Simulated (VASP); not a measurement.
# InSb3 (Pm-3m) in VASP: a series of runs

The runs below take InSb3 through relaxation of cell and atoms, single point, with PBE.

Program: VASP 6.6.1. These are calculated values, not measurements. Logs are shortened: lines on timing, memory, paths and dates and some standing lists are left out, and cuts for length are marked.

### Step 1. The cell of the first run

Symmetry: Pm-3m, No. 221, cubic system. Conventional cell: a = 4.789 Å, b = 4.789 Å, c = 4.789 Å, α = 90.00°, β = 90.00°, γ = 90.00°. Within 4.5 Å of In (site symmetry m-3m) lie 12 Sb at 3.39 Å. Within 4.5 Å of Sb (site symmetry 4/mmm) lie 4 In at 3.39 Å and 8 Sb at 3.39 Å.

### Step 2. Relaxation of cell and atoms, PBE

INCAR

```
SYSTEM = InSb3
PREC     = Accurate       ! precision mode
ENCUT    = 500            ! plane-wave cutoff, eV
EDIFF    = 1E-7           ! SCF threshold, eV
ISMEAR   = 1              ! smearing method
SIGMA    = 0.02           ! smearing width, eV
LREAL    = .False.        ! projectors in reciprocal space
LASPH    = .True.         ! aspherical terms in the spheres
NELM     = 120            ! most SCF steps
ALGO     = Normal         ! electronic algorithm
ISIF     = 3              ! what is computed and relaxed
LWAVE    = .False.        ! write WAVECAR
LCHARG   = .False.        ! write CHGCAR
GGA      = PE             ! functional
IBRION   = 2              ! ionic algorithm
NSW      = 80             ! ionic steps
EDIFFG   = -0.03          ! ionic threshold
GGA_COMPAT= .False.      
NELMIN   = 4
```

KPOINTS

```
Automatic mesh
0
Gamma
  3 3 3
  0 0 0
```

POSCAR

```
InSb3
1.0
    4.7886052655      0.0000000000      0.0000000000
    0.0000000000      4.7886052655      0.0000000000
    0.0000000000      0.0000000000      4.7886052655
In Sb
1 3
Direct
    0.0000000000      0.0000000000      0.0000000000
    0.0000000000      0.5000000000      0.5000000000
    0.5000000000      0.0000000000      0.5000000000
    0.5000000000      0.5000000000      0.0000000000
```

Potentials or basis: VASP PAW PBE potentials, release 64 (In_d, Sb).

On the command line:

```console
$ cat potpaw_PBE.64/In_d/POTCAR potpaw_PBE.64/Sb/POTCAR > POTCAR
$ mpirun -np 1 vasp_std > vasp.out
```

OUTCAR:

```text
SYSTEM = InSb3
   PREC = Accurate
   ENCUT = 500
   EDIFF = 1E-7
   ISMEAR = 1
   LREAL = .False.
   LASPH = .True.
   NELM = 120
   ISIF = 3
   GGA = PE
   IBRION = 2
   NSW = 80
   EDIFFG = -0.03
   NELMIN = 4

 ion  position               nearest neighbor table
   1  0.000  0.000  0.000-   2 3.39   3 3.39   4 3.39   2 3.39   3 3.39   2 3.39   4 3.39   2 3.39
                             3 3.39   4 3.39   3 3.39   4 3.39
   2  0.000  0.500  0.500-   1 3.39   3 3.39   4 3.39   1 3.39   4 3.39   1 3.39   3 3.39   1 3.39
                             3 3.39   4 3.39   4 3.39   3 3.39
   3  0.500  0.000  0.500-   1 3.39   2 3.39   4 3.39   1 3.39   4 3.39   2 3.39   4 3.39   4 3.39
                             1 3.39   2 3.39   1 3.39   2 3.39
   4  0.500  0.500  0.000-   1 3.39   2 3.39   3 3.39   2 3.39   3 3.39   1 3.39   3 3.39   3 3.39
                             1 3.39   2 3.39   2 3.39   1 3.39

  LATTYP: Found a simple cubic cell.
 ALAT       =     4.7886052655

  Lattice vectors:

 A1 = (   4.7886052655,   0.0000000000,   0.0000000000)
 A2 = (   0.0000000000,   4.7886052655,   0.0000000000)
 A3 = (   0.0000000000,   0.0000000000,   4.7886052655)

Analysis of symmetry for initial positions (statically):
=====================================================================
 Subroutine PRICEL returns:
 Original cell was already a primitive cell.

 Routine SETGRP: Setting up the symmetry group for a
 simple cubic supercell.

 Subroutine GETGRP returns: Found 48 space group operations
 (whereof 48 operations were pure point group operations)
 out of a pool of 48 trial point group operations.

The static configuration has the point symmetry O_h .

Analysis of symmetry for dynamics (positions and initial velocities):
=====================================================================
 Subroutine PRICEL returns:
 Original cell was already a primitive cell.

 Routine SETGRP: Setting up the symmetry group for a
 simple cubic supercell.

 Subroutine GETGRP returns: Found 48 space group operations
 (whereof 48 operations were pure point group operations)
 out of a pool of 48 trial point group operations.

The dynamic configuration has the point symmetry O_h .

 Subroutine INISYM returns: Found 48 space group operations
 (whereof 48 operations are pure point group operations),
 and found     1 'primitive' translations

----------------------------------------------------------------------------------------

                                     Primitive cell

  volume of cell :     109.8063

  direct lattice vectors                    reciprocal lattice vectors
     4.788605266  0.000000000  0.000000000     0.208829073  0.000000000  0.000000000
     0.000000000  4.788605266  0.000000000     0.000000000  0.208829073  0.000000000
     0.000000000  0.000000000  4.788605266     0.000000000  0.000000000  0.208829073

  length of vectors
     4.788605266  4.788605266  4.788605266     0.208829073  0.208829073  0.208829073

  position of ions in fractional coordinates (direct lattice)
     0.000000000  0.000000000  0.000000000
     0.000000000  0.500000000  0.500000000
     0.500000000  0.000000000  0.500000000
     0.500000000  0.500000000  0.000000000

  ion indices of the primitive-cell ions
   primitive index   ion index
                 1           1
                 2           2
                 3           3
                 4           4

----------------------------------------------------------------------------------------

 KPOINTS: Automatic mesh

Automatic generation of k-mesh.
 Grid dimensions read from file:
 generate k-points for:    3    3    3

 Generating k-lattice:

  Cartesian coordinates                     Fractional coordinates (reciprocal lattice)
     0.069609691  0.000000000  0.000000000     0.333333333  0.000000000  0.000000000
     0.000000000  0.069609691  0.000000000     0.000000000  0.333333333  0.000000000
     0.000000000  0.000000000  0.069609691     0.000000000  0.000000000  0.333333333

  Length of vectors
     0.069609691  0.069609691  0.069609691

  Shift w.r.t. Gamma in fractional coordinates (k-lattice)
     0.000000000  0.000000000  0.000000000

 Subroutine IBZKPT returns following result:
 ===========================================

 Found      4 irreducible k-points:

 Following reciprocal coordinates:
            Coordinates               Weight
  0.000000  0.000000  0.000000      1.000000
  0.333333  0.000000  0.000000      6.000000
  0.333333  0.333333  0.000000     12.000000
  0.333333  0.333333  0.333333      8.000000
   k-points           NKPTS =      4   k-points in BZ     NKDIM =      4   number of bands    NBANDS=     18
   number of dos      NEDOS =    301   number of ions     NIONS =      4
   total plane-waves  NPLWV =  46656
   dimension x,y,z NGX =    36 NGY =   36 NGZ =   36
   dimension x,y,z NGXF=    72 NGYF=   72 NGZF=   72
   ions per type =               1   3
   NGX,Y,Z   is equivalent  to a cutoff of  12.50, 12.50, 12.50 a.u.
   NGXF,Y,Z  is equivalent  to a cutoff of  25.00, 25.00, 25.00 a.u.
 SYSTEM =  InSb3
   PREC   = accura    normal or accurate (medium, high low for compatibility)
   ISTART =      0    job   : 0-new  1-cont  2-samecut
   ICHARG =      2    charge: 1-file 2-atom 10-const
   ISPIN  =      1    spin polarized calculation?
   LNONCOLLINEAR =      F non collinear calculations
   LSORBIT =      F    spin-orbit coupling
   LASPH  =      T    aspherical Exc in radial PAW
   ENCUT  =  500.0 eV  36.75 Ry    6.06 a.u.   8.73  8.73  8.73*2*pi/ulx,y,z
   NELM   =    120;   NELMIN=  4; NELMDL= -5     # of ELM steps
   EDIFF  = 0.1E-06   stopping-criterion for ELM
   LREAL  =      F    real-space projection
   EDIFFG = -.3E-01   stopping-criterion for IOM
   NSW    =     80    number of steps for IOM
   IBRION =      2    ionic relax: 0-MD 1-quasi-New 2-CG
   NFREE  =      1    steps in history (QN), initial steepest desc. (CG)
   ISIF   =      3    stress and relaxation
   ISYM   =      2    0-nonsym 1-usesym 2-fastsym
   POTIM  = 0.5000    time-step for ionic-motion
   TEBEG  =    0.0;   TEEND  =   0.0 temperature during run
   PSTRESS=    0.0 pullay stress
   NELECT =      28.0000    total number of electrons
   NUPDOWN=      -1.0000    fix difference up-down
   EMIN   =  10.00;   EMAX   =-10.00  energy-range for DOS
   EFERMI =   0.00;   METHOD = LEGACY
   ISMEAR =     1;   SIGMA  =   0.02  broadening in eV -4-tet -1-fermi 0-gaus
   EFERMI_NEDOS =   21; number of points for ismear=-14 and -15
   IALGO  =     38    algorithm
   IMIX   =      4    mixing-type and parameters
     AMIX     =   0.40;   BMIX     =  1.00
     AMIX_MAG =   1.60;   BMIX_MAG =  1.00
  volume/ion in A,a.u.               =      27.45       185.25
  Fermi-wavevector in a.u.,A,eV,Ry     =   1.038130  1.961782 14.663192  1.077714
  Thomas-Fermi vector in A             =   2.172600
   LORBIT       =      0    0 simple, 1 ext, 2 COOP (PROOUT), +10 PAW based schemes
   GGA     = PE    functional components
   LHFCALC =     F    Hartree Fock is set to
   AEXX    =    0.0000 exact exchange contribution
   IVDW    =     0    specifies the selected vdW correction
   LEPSILON=     F    determine dielectric tensor
   LRPA    =     F    only Hartree local field effects (RPA)
 conjugate gradient relaxation of ions
 non-spin polarized calculation
 Methfessel and Paxton  Order N= 1 SIGMA  =   0.02
  energy-cutoff  :      500.00
  volume of cell :      109.81
 maximum number of plane-waves:      2802
 NGX is ok and might be reduce to    36

 number of electron      28.0000015 magnetization

 Free energy of the ion-electron system (eV)
  ---------------------------------------------------
  ext. energy  EPLUGINS =         0.00000000
  ---------------------------------------------------
  free energy    TOTEN  =       -14.39880882 eV

  energy without entropy =      -14.39659632  energy(sigma->0) =      -14.39807132

 E-fermi :   7.8392     XC(G=0): -10.1155

 val. band max:        7.2330706069   @ k =   0.3333   0.0000   0.0000
 cond. band min:       7.8432571605   @ k =   0.3333   0.3333   0.0000
 fundamental gap:      0.6101865536
 Fermi energy:         7.8392291309

 k-point     1 :       0.0000    0.0000    0.0000
  band No.  band energies     occupation
      1      -6.5762      2.00000
      2      -6.5762      2.00000
      3      -6.5609      2.00000
      4      -6.5609      2.00000
      5      -6.5609      2.00000
      6      -4.2886      2.00000
[... 10 lines left out ...]
     17       9.6950      0.00000
     18       9.6950      0.00000

 k-point     2 :       0.3333    0.0000    0.0000
  band No.  band energies     occupation
      1      -6.5718      2.00000
      2      -6.5697      2.00000
      3      -6.5697      2.00000
      4      -6.5641      2.00000
      5      -6.5606      2.00000
      6      -3.6270      2.00000
[... 10 lines left out ...]
     17       9.7902      0.00000
     18       9.7902      0.00000

 k-point     3 :       0.3333    0.3333    0.0000
  band No.  band energies     occupation
      1      -6.5872      2.00000
      2      -6.5691      2.00000
      3      -6.5687      2.00000
      4      -6.5650      2.00000
      5      -6.5533      2.00000
      6      -2.9667      2.00000
[... 10 lines left out ...]
     17       9.3141      0.00000
     18      10.4154      0.00000

 k-point     4 :       0.3333    0.3333    0.3333
  band No.  band energies     occupation
      1      -6.5864      2.00000
      2      -6.5839      2.00000
      3      -6.5839      2.00000
      4      -6.5507      2.00000
      5      -6.5507      2.00000
      6      -2.3415      2.00000
[... 10 lines left out ...]
     17      11.0785      0.00000
     18      11.0807      0.00000

------------------------ aborting loop because EDIFF is reached ----------------------------------------

  FORCE on cell =-STRESS in cart. coord.  units (eV):
  Direction    XX          YY          ZZ          XY          YZ          ZX
  --------------------------------------------------------------------------------------
  -------------------------------------------------------------------------------------
  Total       -0.0674238     -0.0674238     -0.0674238      0.0000000      0.0000000     -0.0000000
  in kB       -0.9837766     -0.9837766     -0.9837766      0.0000000      0.0000000     -0.0000000
  external PRESSURE =      -0.9837766 kB  Pullay stress =       0.0000000 kB

 VOLUME and BASIS-vectors are now :
 -----------------------------------------------------------------------------
  energy-cutoff  :      500.00
  volume of cell :      109.81
      direct lattice vectors                 reciprocal lattice vectors
     4.788605266  0.000000000  0.000000000     0.208829073  0.000000000  0.000000000
     0.000000000  4.788605266  0.000000000     0.000000000  0.208829073  0.000000000
     0.000000000  0.000000000  4.788605266     0.000000000  0.000000000  0.208829073

 POSITION                                       TOTAL-FORCE (eV/Angst)
 -----------------------------------------------------------------------------------
      0.00000      0.00000      0.00000         0.000000      0.000000      0.000000
      0.00000      2.39430      2.39430         0.000000      0.000000      0.000000
      2.39430      0.00000      2.39430         0.000000      0.000000      0.000000
      2.39430      2.39430      0.00000         0.000000      0.000000      0.000000
 -----------------------------------------------------------------------------------
    total drift:                                0.000000     -0.000000     -0.000000

  FREE ENERGIE OF THE ION-ELECTRON SYSTEM (eV)
  ---------------------------------------------------
  free  energy   TOTEN  =       -14.3988088218 eV

  energy  without entropy=      -14.3965963241  energy(sigma->0) =      -14.39807132

 reached required accuracy - stopping structural energy minimisation
```

Wall time 24 s (1 thread of Intel Xeon (Emerald Rapids), shared host); peak memory 0.2 GiB.

What came out:

```
Free energy             : -14.3988 eV
Pressure after relaxing : -0.1 GPa
Band gap on the k mesh  : zero (bands 14 and 15 overlap by 1.79 eV)
```

Final structure:
```
In Sb
1.0
     4.78861    0.00000    0.00000
     0.00000    4.78861    0.00000
     0.00000    0.00000    4.78861
In Sb
1 3
Direct
  0.00000 0.00000 0.00000
  0.00000 0.50000 0.50000
  0.50000 0.00000 0.50000
  0.50000 0.50000 0.00000
```

Caveat: the k points lie up to 0.44 Å⁻¹ apart in the final cell, too coarse for converged energies and pressures of a metal; the relaxation stopped at its first step, so nothing moved; spin-orbit coupling is left out, which moves the levels of the heavy elements.

### Step 3. Relaxation of cell and atoms, PBE

This run uses another cell than the first one, of 36.18 Å³/atom.

INCAR

```
PREC = Accurate
ENCUT = 500
EDIFF = 1E-7
ISMEAR = 1
SIGMA = 0.02
LREAL = F
LASPH = T
NELM = 120
ALGO = Normal
ISIF = 3
LWAVE = F
LCHARG = F
GGA = PE
IBRION = 2
NSW = 80
EDIFFG = -0.03
GGA_COMPAT = F
NELMIN = 4
```

KPOINTS

```
Automatic mesh
0
Gamma
  3 3 3
```

POSCAR

```
InSb3
1.0
    5.2500000000      0.0000000000      0.0000000000
    0.0000000000      5.2500000000      0.0000000000
    0.0000000000      0.0000000000      5.2500000000
In Sb
1 3
Direct
    0.0000000000      0.0000000000      0.0000000000
    0.5000000000      0.0000000000      0.0000000000
    0.0000000000      0.0000000000      0.5000000000
    0.0000000000      0.5000000000      0.0000000000
```

Potentials or basis: VASP PAW PBE potentials, release 64 (In_d, Sb).

On the command line:

```console
$ cat potpaw_PBE.64/In_d/POTCAR potpaw_PBE.64/Sb/POTCAR > POTCAR
$ mpirun -np 1 vasp_std > vasp.out
```

Run time: 52 s. Hardware: 1 thread of Intel Xeon (Emerald Rapids), shared host; peak memory 0.24 GiB.

Results (log left out):

* Free energy: -10.9212 eV
* Relaxed volume: 47.86 Å³/atom
* Relaxed cell: a = 5.763 Å, b = 5.763 Å, c = 5.763 Å, α = 90.00°, β = 90.00°, γ = 90.00°
* Space group after relaxing (to 0.1 Å): Pm-3m (No. 221)
* Energy gained by relaxing: 382.3 meV/atom
* Ionic steps: 4
* Pressure after relaxing: 0.0 GPa
* Band gap on the k mesh: zero (bands 14 and 15 overlap by 0.40 eV)

The path:
```
step  energy change (eV)  largest force (eV/Å)  pressure (GPa)  volume (Å³)
   1              0.0000                0.0000           13.65       144.70
   2             -1.2764                0.0000           -2.53       219.30
   3             -1.5288                0.0000            0.12       190.36
   4             -1.5290                0.0000           -0.03       191.43
```

Final structure:
```
CELL_PARAMETERS angstrom
5.76325 0.00000 0.00000
0.00000 5.76325 0.00000
0.00000 0.00000 5.76325
ATOMIC_POSITIONS crystal
In 0.00000 0.00000 0.00000
Sb 0.50000 0.00000 0.00000
Sb 0.00000 0.00000 0.50000
Sb 0.00000 0.50000 0.00000
```

Levels at points of the mesh, in eV from the Fermi level:
| k point | band 12 | band 13 | band 14 | band 15 | band 16 | band 17 |
| --- | --- | --- | --- | --- | --- | --- |
| (0.00, 0.00, 0.00) | -1.94 | 0.40 | 0.40 | 0.40 | 0.79 | 0.79 |

Caveat: the k points lie up to 0.36 Å⁻¹ apart in the final cell; the volume moved by over 15 % at a fixed basis, so the end points are rough; semilocal functionals underestimate gaps, and a narrow one can read as zero; spin-orbit coupling is left out, which moves the levels of the heavy elements.

(Continued in part 2 of 2.)

The gap in the log of VASP goes by the Fermi energy; the results here count the filled bands.